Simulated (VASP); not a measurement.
Write the native input for VASP 6.6.1 that does the following.

```
Task                   : relaxation of cell and atoms
Functional             : PBE
Potentials or basis    : VASP PAW PBE potentials, release 64 (Ta_pv)
Cutoff                 : 500 eV
k mesh                 : 17 × 17 × 9
Occupations            : fermi-dirac, width 0.05 eV
Spin                   : no spin polarisation
Dipole correction      : no
Further INCAR settings : ALGO = Normal; EDIFF = 1e-07; IBRION = 2; EDIFFG = -0.005; NSW = 60; ISIF = 3
```

The structure of Ta lies in POSCAR:

```
Ta
1.0
    2.9669564710      0.0000000000      0.0000000000
   -1.4834782355      2.5694596758      0.0000000000
    0.0000000000      0.0000000000      4.8064694830
Ta
2
Direct
    0.3333333333      0.6666666667      0.2500000000
    0.6666666667      0.3333333333      0.7500000000
```

This isn't the form of Ta at room conditions, which is bcc.

These files were run (other wordings do the same):

INCAR

```
SYSTEM = Ta
PREC = Accurate ; ENCUT = 500
EDIFF = 1E-7 ; ISMEAR = -1
SIGMA = 0.05 ; LREAL = .FALSE.
LASPH = .TRUE. ; NELM = 120
ALGO = Normal ; ISIF = 3
LWAVE = .FALSE. ; LCHARG = .FALSE.
GGA = PE ; IBRION = 2
NSW = 60 ; EDIFFG = -0.005
GGA_COMPAT = .FALSE. ; NELMIN = 4
```

KPOINTS

```
regular mesh
0
G
  17 17 9
  0 0 0
```

Potentials or basis: VASP PAW PBE potentials, release 64 (Ta_pv).

The run is started by

```sh
$ cat potpaw_PBE.64/Ta_pv/POTCAR > POTCAR
$ mpirun -np 1 vasp_std > vasp.out
```

Results of the run:

The relaxed volume is 18.74 Å³/atom. The relaxed cell is a = 2.902 Å, b = 2.902 Å, c = 5.140 Å, α = 90.00°, β = 90.00°, γ = 120.00°, the space group after relaxing (to 0.1 Å) is P6_3/mmc (No. 194) and the energy gained by relaxing is 55.8 meV/atom. The ionic steps are 7, the pressure after relaxing is 0.0 GPa and the band gap on the k mesh is zero (bands 11 and 12 overlap by 1.78 eV).

Caveat: spin-orbit coupling is left out, which moves the levels of the heavy elements.

Run time: 8.5 min on 1 thread of Intel Xeon 8259CL (shared host), peak memory 0.22 GiB.
